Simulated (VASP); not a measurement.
# Si7Ge (P1) in VASP: single point with PBE

Aim: the single point of Si7Ge with PBE.

Program: VASP 6.6.1. These are calculated values, not measurements. Logs are shortened: lines on timing, memory, paths and dates and some standing lists are left out, and cuts for length are marked.

## (1) The cell of the first run

The typed cell holds 16 atoms: a = 7.778 Å, b = 7.778 Å, c = 7.778 Å, α = 60.05°, β = 60.05°, γ = 60.05°.

## (2) Single point, PBE

The input, INCAR:

```
PREC = Accurate
ENCUT = 500
EDIFF = 1E-6
ISMEAR = 0
SIGMA = 0.02
LREAL = False
LASPH = True
NELM = 120
ALGO = Normal
ISIF = 2
LWAVE = False
LCHARG = False
GGA = PE
NBANDS = 56
GGA_COMPAT = False
```

The input, KPOINTS:

```
regular mesh
0
Gamma
  5 5 5
```

The input, POSCAR:

```
Si7Ge
1.0
   -5.5000850000      5.5000900000      0.0041900000
    0.0039570000      5.4998470000     -5.4993040000
   -5.4998260000     -0.0039410000     -5.4992880000
Si Ge
14 2
Direct
    0.6258803727      0.6265234951      0.1213582804
    0.1259011513      0.1204257592      0.6274937707
    0.9994973351      0.5000124528      0.0011167533
    0.4995089417      0.9999876983      0.5010185743
    0.4997235314      0.9999029041      0.0008575097
    0.9994625463      0.0000922158      0.5010488872
    0.4994769357      0.4999917371      0.0010720673
    0.6220621447      0.6280203712      0.6291065934
    0.1247081708      0.1247027686      0.1257385339
    0.6258481099      0.1204160987      0.6274754908
    0.1258653603      0.6264858865      0.1214967587
    0.1220663877      0.6281248777      0.6291537693
    0.6247375836      0.1246844149      0.1257146231
    0.9997562954      0.9998667639      0.0008788971
    0.0001080971      0.5001110096      0.5011841711
    0.5001077212      0.5001000571      0.5010397398
```

Potentials or basis: VASP PAW PBE potentials, release 64 (Si, Ge_d).

Run with:

```sh
$ cat potpaw_PBE.64/Si/POTCAR potpaw_PBE.64/Ge_d/POTCAR > POTCAR
$ mpirun -np 1 vasp_std > vasp.out
```

OUTCAR:

```text
PREC = Accurate
   ENCUT = 500
   EDIFF = 1E-6
   ISMEAR = 0
   LREAL = False
   LASPH = True
   NELM = 120
   ISIF = 2
   GGA = PE

 ion  position               nearest neighbor table
   1  0.626  0.627  0.121-   7 2.37   5 2.37   3 2.37  16 2.41
   2  0.126  0.120  0.627-   6 2.37  14 2.37   4 2.37  15 2.41
   3  0.999  0.500  0.001-  12 2.36  11 2.37   1 2.37   9 2.38
   4  0.500  1.000  0.501-   8 2.36  10 2.37   2 2.37  13 2.38
   5  0.500  1.000  0.001-   1 2.37  10 2.37  13 2.38   9 2.38
   6  0.999  0.000  0.501-  12 2.36   2 2.37  10 2.37   9 2.38
[... 8 lines left out ...]
  15  0.000  0.500  0.501-  12 2.40   8 2.40   2 2.41  11 2.41
  16  0.500  0.500  0.501-   8 2.40  12 2.40   1 2.41  10 2.41

  LATTYP: Found a base centered monoclinic cell.
 ALAT       =    13.4676866911
 B/A-ratio  =     0.5779409840
 C/A-ratio  =     0.5775527486
 COS(beta)  =    -0.5766716281

  Lattice vectors:

 A1 = (  -0.0039570000,  -5.4998470000,   5.4993040000)
 A2 = (   5.4998260000,   0.0039410000,   5.4992880000)
 A3 = (  -5.5000850000,   5.5000900000,   0.0041900000)

Analysis of symmetry for initial positions (statically):
=====================================================================
 Subroutine PRICEL returns:
 Original cell was already a primitive cell.

 Routine SETGRP: Setting up the symmetry group for a
 base centered monoclinic supercell.

 Subroutine GETGRP returns: Found  1 space group operations
 (whereof  1 operations were pure point group operations)
 out of a pool of  4 trial point group operations.

The static configuration has the point symmetry C_1 .

Analysis of symmetry for dynamics (positions and initial velocities):
=====================================================================
 Subroutine PRICEL returns:
 Original cell was already a primitive cell.

 Routine SETGRP: Setting up the symmetry group for a
 base centered monoclinic supercell.

 Subroutine GETGRP returns: Found  1 space group operations
 (whereof  1 operations were pure point group operations)
 out of a pool of  4 trial point group operations.

The dynamic configuration has the point symmetry C_1 .

 Subroutine INISYM returns: Found  1 space group operations
 (whereof  1 operations are pure point group operations),
 and found     1 'primitive' translations

----------------------------------------------------------------------------------------

                                     Primitive cell

  volume of cell :     333.0684

  direct lattice vectors                    reciprocal lattice vectors
    -5.500085000  5.500090000  0.004190000    -0.090872962  0.090873143  0.090816729
     0.003957000  5.499847000 -5.499304000     0.090811854  0.090881009 -0.090885867
    -5.499826000 -0.003941000 -5.499288000    -0.090881356 -0.090812036 -0.090886396

  length of vectors
     7.778299465  7.777575275  7.777549104     0.157364232  0.157373414  0.157374025

  position of ions in fractional coordinates (direct lattice)
     0.625880373  0.626523495  0.121358280
     0.125901151  0.120425759  0.627493771
     0.999497335  0.500012453  0.001116753
     0.499508942  0.999987698  0.501018574
     0.499723531  0.999902904  0.000857510
     0.999462546  0.000092216  0.501048887
[... 8 lines left out ...]
     0.000108097  0.500111010  0.501184171
     0.500107721  0.500100057  0.501039740

  ion indices of the primitive-cell ions
   primitive index   ion index
                 1           1
                 2           2
                 3           3
                 4           4
                 5           5
                 6           6
[... 8 lines left out ...]
                15          15
                16          16

----------------------------------------------------------------------------------------

 KPOINTS: regular mesh

Automatic generation of k-mesh.
 Grid dimensions read from file:
 generate k-points for:    5    5    5

 Generating k-lattice:

  Cartesian coordinates                     Fractional coordinates (reciprocal lattice)
    -0.018174592  0.018174629  0.018163346     0.200000000  0.000000000 -0.000000000
     0.018162371  0.018176202 -0.018177173     0.000000000  0.200000000  0.000000000
    -0.018176271 -0.018162407 -0.018177279    -0.000000000 -0.000000000  0.200000000

  Length of vectors
     0.031472846  0.031474683  0.031474805

  Shift w.r.t. Gamma in fractional coordinates (k-lattice)
     0.000000000  0.000000000  0.000000000

 Subroutine IBZKPT returns following result:
 ===========================================

 Found     63 irreducible k-points:

 Following reciprocal coordinates:
            Coordinates               Weight
  0.000000  0.000000  0.000000      1.000000
  0.200000 -0.000000  0.000000      2.000000
  0.400000 -0.000000  0.000000      2.000000
  0.000000  0.200000 -0.000000      2.000000
 -0.000000 -0.000000 -0.200000      2.000000
  0.200000  0.200000 -0.000000      2.000000
[... 16 lines left out ...]
  0.200000 -0.000000 -0.400000      2.000000
  0.000000  0.200000  0.200000      2.000000
 [... further k-points ...]
   k-points           NKPTS =     63   k-points in BZ     NKDIM =     63   number of bands    NBANDS=     56
   number of dos      NEDOS =    301   number of ions     NIONS =     16
   total plane-waves  NPLWV = 216000
   dimension x,y,z NGX =    60 NGY =   60 NGZ =   60
   dimension x,y,z NGXF=   120 NGYF=  120 NGZF=  120
   ions per type =              14   2
   NGX,Y,Z   is equivalent  to a cutoff of  12.82, 12.83, 12.83 a.u.
   NGXF,Y,Z  is equivalent  to a cutoff of  25.65, 25.65, 25.65 a.u.
 SYSTEM =  unknown system
   PREC   = accura    normal or accurate (medium, high low for compatibility)
   ISTART =      0    job   : 0-new  1-cont  2-samecut
   ICHARG =      2    charge: 1-file 2-atom 10-const
   ISPIN  =      1    spin polarized calculation?
   LNONCOLLINEAR =      F non collinear calculations
   LSORBIT =      F    spin-orbit coupling
   LASPH  =      T    aspherical Exc in radial PAW
   ENCUT  =  500.0 eV  36.75 Ry    6.06 a.u.  14.18 14.18 14.18*2*pi/ulx,y,z
   NELM   =    120;   NELMIN=  2; NELMDL= -5     # of ELM steps
   EDIFF  = 0.1E-05   stopping-criterion for ELM
   LREAL  =      F    real-space projection
   EDIFFG = 0.1E-04   stopping-criterion for IOM
   NSW    =      0    number of steps for IOM
   IBRION =     -1    ionic relax: 0-MD 1-quasi-New 2-CG
   NFREE  =      0    steps in history (QN), initial steepest desc. (CG)
   ISIF   =      2    stress and relaxation
   ISYM   =      2    0-nonsym 1-usesym 2-fastsym
   POTIM  = 0.5000    time-step for ionic-motion
   TEBEG  =    0.0;   TEEND  =   0.0 temperature during run
   PSTRESS=    0.0 pullay stress
   NELECT =      84.0000    total number of electrons
   NUPDOWN=      -1.0000    fix difference up-down
   EMIN   =  10.00;   EMAX   =-10.00  energy-range for DOS
   EFERMI =   0.00;   METHOD = LEGACY
   ISMEAR =     0;   SIGMA  =   0.02  broadening in eV -4-tet -1-fermi 0-gaus
   EFERMI_NEDOS =   21; number of points for ismear=-14 and -15
   IALGO  =     38    algorithm
   IMIX   =      4    mixing-type and parameters
     AMIX     =   0.40;   BMIX     =  1.00
     AMIX_MAG =   1.60;   BMIX_MAG =  1.00
  volume/ion in A,a.u.               =      20.82       140.48
  Fermi-wavevector in a.u.,A,eV,Ry     =   1.034324  1.954590 14.555879  1.069827
  Thomas-Fermi vector in A             =   2.168614
   LORBIT       =      0    0 simple, 1 ext, 2 COOP (PROOUT), +10 PAW based schemes
   GGA     = PE    functional components
   LHFCALC =     F    Hartree Fock is set to
   AEXX    =    0.0000 exact exchange contribution
   IVDW    =     0    specifies the selected vdW correction
   LEPSILON=     F    determine dielectric tensor
   LRPA    =     F    only Hartree local field effects (RPA)
 non-spin polarized calculation
 Gauss-broadening in eV      SIGMA  =   0.02
  energy-cutoff  :      500.00
  volume of cell :      333.07
 maximum number of plane-waves:      8477
 NGX is ok and might be reduce to    60
   NGX = 29   NGY = 29   NGZ = 29

 number of electron      83.9999979 magnetization

 Free energy of the ion-electron system (eV)
  ---------------------------------------------------
  ext. energy  EPLUGINS =         0.00000000
  ---------------------------------------------------
  free energy    TOTEN  =       -84.85085680 eV

  energy without entropy =      -84.85085680  energy(sigma->0) =      -84.85085680

 E-fermi :   5.6536     XC(G=0):  -9.3915

 val. band max:        5.4991029600   @ k =   0.0000   0.0000   0.0000
 cond. band min:       6.0136307153   @ k =   0.0000   0.0000   0.0000
 fundamental gap:      0.5145277553
 Fermi energy:         5.6536019152

 k-point     1 :       0.0000    0.0000    0.0000
  band No.  band energies     occupation
      1     -18.6338      2.00000
      2     -18.6315      2.00000
      3     -18.6297      2.00000
      4     -18.6293      2.00000
      5     -18.6274      2.00000
      6     -18.6260      2.00000
[... 46 lines left out ...]
     53       8.0093      0.00000
     54       8.0252      0.00000

 k-point     2 :       0.2000   -0.0000    0.0000
  band No.  band energies     occupation
      1     -18.6331      2.00000
      2     -18.6312      2.00000
      3     -18.6297      2.00000
      4     -18.6294      2.00000
      5     -18.6277      2.00000
      6     -18.6266      2.00000
[... 46 lines left out ...]
     53       7.8759      0.00000
     54       8.3242      0.00000

 k-point     3 :       0.4000   -0.0000    0.0000
  band No.  band energies     occupation
      1     -18.6315      2.00000
      2     -18.6307      2.00000
      3     -18.6296      2.00000
      4     -18.6295      2.00000
      5     -18.6283      2.00000
      6     -18.6279      2.00000
[... 46 lines left out ...]
     53       8.8214      0.00000
     54       8.8802      0.00000
[... 1084 lines left out ...]
 k-point    23 :       0.2000   -0.0000   -0.4000
  band No.  band energies     occupation
      1     -18.6331      2.00000
      2     -18.6312      2.00000
      3     -18.6297      2.00000
      4     -18.6294      2.00000
      5     -18.6277      2.00000
      6     -18.6266      2.00000
[... 46 lines left out ...]
     53       9.1495      0.00000
     54       9.2207      0.00000

 k-point    24 :       0.0000    0.2000    0.2000
  band No.  band energies     occupation
      1     -18.6338      2.00000
      2     -18.6315      2.00000
      3     -18.6297      2.00000
      4     -18.6294      2.00000
      5     -18.6274      2.00000
      6     -18.6261      2.00000
[... 46 lines left out ...]
     53       7.7292      0.00000
     54       8.7256      0.00000

 [... further k-points ...]

 [bands above 54 left out]

------------------------ aborting loop because EDIFF is reached ----------------------------------------

  FORCE on cell =-STRESS in cart. coord.  units (eV):
  Direction    XX          YY          ZZ          XY          YZ          ZX
  --------------------------------------------------------------------------------------
  -------------------------------------------------------------------------------------
  Total       -0.2759946     -0.2760492     -0.2604669     -0.2075345     -0.2132078      0.2145934
  in kB       -1.3276319     -1.3278944     -1.2529380     -0.9983147     -1.0256053      1.0322705
  external PRESSURE =      -1.3028214 kB  Pullay stress =       0.0000000 kB

 VOLUME and BASIS-vectors are now :
 -----------------------------------------------------------------------------
  energy-cutoff  :      500.00
  volume of cell :      333.07
      direct lattice vectors                 reciprocal lattice vectors
    -5.500085000  5.500090000  0.004190000    -0.090872962  0.090873143  0.090816729
     0.003957000  5.499847000 -5.499304000     0.090811854  0.090881009 -0.090885867
    -5.499826000 -0.003941000 -5.499288000    -0.090881356 -0.090812036 -0.090886396

 POSITION                                       TOTAL-FORCE (eV/Angst)
 -----------------------------------------------------------------------------------
     -4.10737      6.88770     -4.11020        -0.018613      0.026147     -0.018824
     -4.14310      1.35232     -4.11250        -0.026346      0.017394     -0.019258
     -5.50148      8.24731     -2.75167         0.016510     -0.019324      0.019675
     -5.49890      8.24515     -8.25239         0.018981     -0.015404      0.018976
     -2.74928      8.24783     -5.50139         0.019447     -0.019780      0.016460
     -8.25281      5.49567     -2.75173         0.019231     -0.016114      0.020308
[... 8 lines left out ...]
     -2.75504      2.74915     -5.50642         0.015075     -0.015251      0.014769
     -5.50429      5.49914     -5.50347         0.013959     -0.015242      0.013659
 -----------------------------------------------------------------------------------
    total drift:                               -0.001371      0.000296     -0.001188

  FREE ENERGIE OF THE ION-ELECTRON SYSTEM (eV)
  ---------------------------------------------------
  free  energy   TOTEN  =       -84.8508568001 eV

  energy  without entropy=      -84.8508568001  energy(sigma->0) =      -84.85085680
```

Wall time 45 min (1 thread of Intel Xeon 8259CL, shared host); peak memory 1 GiB.

Results:

```
Free energy            : -84.8509 eV
Pressure               : -0.1 GPa
Largest force          : 0.037 eV/Å
Band gap on the k mesh : 0.51 eV
```

Forces on the atoms (eV/Å):
```
Si  -0.019  0.026 -0.019
Si  -0.026  0.017 -0.019
Si   0.017 -0.019  0.020
Si   0.019 -0.015  0.019
Si   0.019 -0.020  0.016
Si   0.019 -0.016  0.020
Si   0.016 -0.019  0.019
Si  -0.006  0.007 -0.014
Si  -0.019  0.019 -0.019
Si  -0.027  0.018 -0.019
Si  -0.018  0.026 -0.018
Si  -0.006  0.006 -0.013
Si  -0.019  0.019 -0.018
Si   0.020 -0.020  0.016
Ge   0.015 -0.015  0.015
Ge   0.014 -0.015  0.014
```

Levels at points of the mesh, in eV from the valence-band top:
```csv
k point,band 38,band 39,band 40,band 41,band 42,band 43,band 44,band 45,band 46,band 47
"(0.00, 0.00, 0.00)",-1.15,-1.13,-0.02,-0.01,0.00,0.51,0.67,0.75,0.77,0.78
```
